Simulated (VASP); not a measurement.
Input of a VASP 6.6.1 run:

File INCAR:

```
PREC     = Accurate       # precision mode
ENCUT    = 500            # plane-wave cutoff, eV
EDIFF    = 1E-8           # SCF threshold, eV
ISMEAR   = -1             # smearing method
SIGMA    = 0.025          # smearing width, eV
LREAL    = False          # projectors in reciprocal space
LASPH    = True           # aspherical terms in the spheres
NELM     = 200            # most SCF steps
ALGO     = Normal         # electronic algorithm
ISIF     = 3              # what is computed and relaxed
LWAVE    = False          # write WAVECAR
LCHARG   = False          # write CHGCAR
ISPIN    = 2              # spin polarisation
MAGMOM   = 0 0            # initial moments
LORBIT   = 11             # projections on sites
NUPDOWN  = 0.0            # fixed moment
GGA      = B5             # functional
ALDAX    = 1.0          
AGGAX    = 1.0          
AGGAC    = 1.0          
ALDAC    = 0.0          
IBRION   = 6              # ionic algorithm
NFREE    = 2            
POTIM    = 0.015          # step
NSW      = 1              # ionic steps
GGA_COMPAT= False
```

The input KPOINTS:

```
regular mesh
0
Gamma
  6 6 6
```

The input POSCAR:

```
SnSe
1.0
    0.0000000000      3.0100000000      3.0100000000
    3.0100000000      0.0000000000      3.0100000000
    3.0100000000      3.0100000000      0.0000000000
Sn Se
1 1
Direct
    0.0000000000      0.0000000000      0.0000000000
    0.5000000000      0.5000000000      0.5000000000
```

Potentials or basis: VASP PAW PBE potentials, release 64 (Sn_d, Se).

Command:

```bash
$ cat potpaw_PBE.64/Sn_d/POTCAR potpaw_PBE.64/Se/POTCAR > POTCAR
$ mpirun -np 1 vasp_std > vasp.out
```

(1) Estimate the elastic constants C11, C12, C44.

(2) Estimate the Voigt bulk modulus.

(3) What does it give for the highest phonon frequency at Γ, LO-TO splitting left out?

Results:

(1) 145, 18, 18 GPa.

(2) 60 GPa.

(3) 5 cm⁻¹.

Note on the elastic constants: the cell is under a pressure of 4.7 GPa, the mean of the first three numbers on the first "in kB" line of OUTCAR. By convention, VASP's IBRION = 6 tables give the curvature of the energy in logarithmic strain, while the moduli and stability follow from the slopes of stress against strain. In a stressed cell the two differ by the pressure in the nine constants of the upper-left block (C11, C12, …, C33). So 4.7 GPa was added to those nine, and the others, such as C44, are unchanged. That makes C11 145 GPa in place of 141, and the Voigt bulk modulus 60 GPa in place of 56.

Caveat: the cell is under stress, which shifts elastic constants; the PAW data sets were made with another functional, which shifts forces and pressure a little; the total moment is fixed, so each spin has its own Fermi level.

Cost: the BLYP elastic-constant run behind this (2 atoms in its input) needed 12 min (wall time) on one MPI rank of AMD EPYC 9R45 (Zen 5). The host was shared with other jobs, which can slow a run.
